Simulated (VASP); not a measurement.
Here is a VASP 6.6.1 calculation.

Contents of INCAR:

```
SYSTEM = Cd3SO2
ALGO = Normal
EDIFF = 1E-6
ENCUT = 600
GGA = PE
GGA_COMPAT = .False.
ISIF = 2
ISMEAR = 0
LASPH = .True.
LCHARG = .True.
LELF = .True.
LREAL = .False.
LVHAR = .True.
LWAVE = .False.
NBANDS = 36
NELM = 120
PREC = Accurate
SIGMA = 0.15
```

File KPOINTS:

```
k-points
0
Gamma
  3 3 3
  0 0 0
```

The input POSCAR:

```
Cd3SO2
1.0
   -2.9011967422      2.9011967422      3.9361563320
    2.9011967422     -2.9011967422      3.9361563320
    2.9011967422      2.9011967422     -3.9361563320
Cd S O
3 1 2
Direct
    0.5000000000      0.0000000000      0.5000000000
    0.0000000000      0.5000000000      0.5000000000
    0.0000000000      0.0000000000      0.0000000000
    0.5000000000      0.5000000000      0.0000000000
    0.2898248278      0.2898248278      0.0000000000
    0.7101751722      0.7101751722      0.0000000000
```

Potentials or basis: VASP PAW PBE potentials, release 64 (Cd, S, O).

Launch:

```sh
$ cat potpaw_PBE.64/Cd/POTCAR potpaw_PBE.64/S/POTCAR potpaw_PBE.64/O/POTCAR > POTCAR
$ mpirun -np 1 vasp_std > vasp.out
```

Task: Estimate the pressure.

Result: 0.2 GPa.

Task: Estimate the largest force.

Result: 0.005 eV/Å.

Forces in eV/Å, atoms in the order of the input:
```
Cd   0.000  0.000  0.000
Cd   0.000  0.000  0.000
Cd   0.000  0.000  0.000
S    0.000  0.000  0.000
O    0.000  0.000  0.005
O    0.000  0.000 -0.005
```

Caveat: the k points lie up to 0.45 Å⁻¹ apart.

The PBE single point behind this (6 atoms in its input) needed 48 s on one MPI rank of Intel Xeon 8481C. The host was shared with other jobs, which can slow a run.
